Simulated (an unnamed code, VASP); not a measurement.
FeO in VASP and in the unnamed code

File INCAR:

```
PREC     = Accurate       # precision mode
ENCUT    = 700            # plane-wave cutoff, eV
EDIFF    = 1E-6           # SCF threshold, eV
ISMEAR   = -1             # smearing method
SIGMA    = 0.05           # smearing width, eV
LREAL    = False          # projectors in reciprocal space
LASPH    = True           # aspherical terms in the spheres
NELM     = 200            # most SCF steps
ALGO     = Normal         # electronic algorithm
ISIF     = 2              # what is computed and relaxed
LWAVE    = False          # write WAVECAR
LCHARG   = False          # write CHGCAR
ISPIN    = 2              # spin polarisation
MAGMOM   = 2.2 0          # initial moments
LORBIT   = 11             # projections on sites
NUPDOWN  = 2.2            # fixed moment
LMAXMIX  = 4              # l up to which the mixer works
GGA      = PS             # functional
NBANDS   = 22             # bands
GGA_COMPAT= False
```

The input KPOINTS:

```
regular mesh
0
Gamma
  10 10 10
```

POSCAR

```
FeO
1.0
   -1.6021034130      1.6021034130      2.0833922500
    1.6021034130     -1.6021034130      2.0833922500
    1.6021034130      1.6021034130     -2.0833922500
Fe O
1 1
Direct
    0.0000000000      0.0000000000      0.0000000000
    0.5000000000      0.5000000000      0.0000000000
```

The input input.yaml:

```yaml
crystal:
  lattice:
    - [-1.602103413, 1.602103413, 2.08339225]
    - [1.602103413, -1.602103413, 2.08339225]
    - [1.602103413, 1.602103413, -2.08339225]
  atoms:
    - { symbol: Fe, position: [0.0, 0.0, 0.0], spin: 2.2 }
    - { symbol: O, position: [0.5, 0.5, 0.0] }
hamiltonian:
  xc: pbesol
  pseudopotentials: { kind: paw }
magnetization:
  spin_polarized: true
  initial_magnetization: 2.2
  spin_locking: { lock_magnetization: hard }
kpoints:
  mp_grid: { grid: [10, 10, 10] }
scf:
  occupations: { method: fermi_dirac, width: 0.05 }
  lower_state_search: "off"
output:
  forces: true
  stress: true
  eigenvalues: true
```

Alike in both runs: task single point; functional PBEsol; k mesh 10 × 10 × 10; occupations fermi-dirac, width 0.05 eV; collinear spin; fixed moment 2.2 μB.

```csv
,VASP,unnamed code
version,VASP 6.6.1,unnamed code
potentials or method,"VASP PAW PBE potentials, release 64 (Fe_sv, O)",unnamed-code PAW
plane-wave cutoff (eV),700,420
valence electrons in the cell,22,22
```

|  | VASP | unnamed code | unnamed code less VASP |
| --- | --- | --- | --- |
| net moment per atom (μB) | 1.10 | 1.10 | 0.000 |
| size of the moment on the site where the two differ most (μB) | 2.08 | 2.04 | -0.045 |

VASP's potentials were made for PBE, not for PBEsol. Site moments also hang on the region over which each program counts them. The functional is the same, so the differences come from potentials, cutoffs and numerics.

Run times:

- unnamed code: 4.9 s of wall time on 2 threads of an Arm Neoverse V1, started by `dft run input.yaml --threads 2 --pin off --max-ram 5632MiB --backend cpu --events-out ev --progress --plain --runs-dir out`.

Each time is that of a single run on a host shared with other jobs, which can slow it. A run may also have computed things that aren't shown. The unnamed code was a development build. These times show the scale of the cost.
